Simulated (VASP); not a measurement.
A run of VASP 6.6.1:

File INCAR:

```
ALGO = Normal
EDIFF = 1E-6
ENCUT = 520
GGA = PE
GGA_COMPAT = False
ISIF = 2
ISMEAR = -1
LASPH = True
LCHARG = False
LREAL = False
LWAVE = False
NBANDS = 83
NELM = 120
PREC = Accurate
SIGMA = 0.01
```

The input KPOINTS:

```
k-points
0
Gamma
  1 1 1
```

The input POSCAR:

```
Si7GeO15
1.0
    0.0000000000      5.0813926900      7.0944098900
    5.0813926900      0.0000000000      7.0944098900
    5.0813926900      5.0813926900      0.0000000000
Si Ge O
7 1 15
Direct
    0.2579089910      0.2461275752      0.4995760598
    0.7409383800      0.7635660348      0.9912890893
    0.1230182102      0.6248235529      0.1178984193
    0.6162794992      0.1563660182      0.6274708633
    0.3911029359      0.8593696386      0.3779606335
    0.8769027668      0.3686560798      0.8687196523
    0.0029887294      0.0095979411      0.2545103618
    0.5177660680      0.4454947396      0.7362612014
    0.0239039828      0.3379031357      0.6368752966
    0.5070974488      0.8707697947      0.1330250920
    1.0616451233      0.8134513550      0.1959254661
    0.3943008693      0.2225686192      0.6255896049
    0.9060608933      0.6724629267      1.1248124577
    0.1612812152      0.9311886478      0.3903490506
    0.6811577581      0.3752126964      0.8885461571
    0.0123143149      0.1746896813      0.0434101719
    0.5338746823      0.6232228251      0.5036564281
    0.3698464513      0.0162947560      0.4694917499
    0.8010077963      0.5837834904      0.9029864683
    0.2622712059      0.6075688648      0.8827115489
    0.7665372208      0.1315935750      0.3976867157
    0.2514613803      0.4039805905      0.2763094817
    0.7399164864      0.9457047542      0.7939464673
```

Potentials or basis: VASP PAW PBE potentials, release 64 (Si, Ge_d, O).

Run with:

```bash
$ cat potpaw_PBE.64/Si/POTCAR potpaw_PBE.64/Ge_d/POTCAR potpaw_PBE.64/O/POTCAR > POTCAR
$ mpirun -np 1 vasp_gam > vasp.out
```

Hardware: 1 thread of Intel(R) Xeon(R) 6975P-C (Granite Rapids), on a shared host.

How long does it take, and how much memory?

Wall time 47 s on 1 thread of Intel(R) Xeon(R) 6975P-C (Granite Rapids) (shared host), peak memory 0.56 GiB. Counts: scf iterations 16, k points 1.
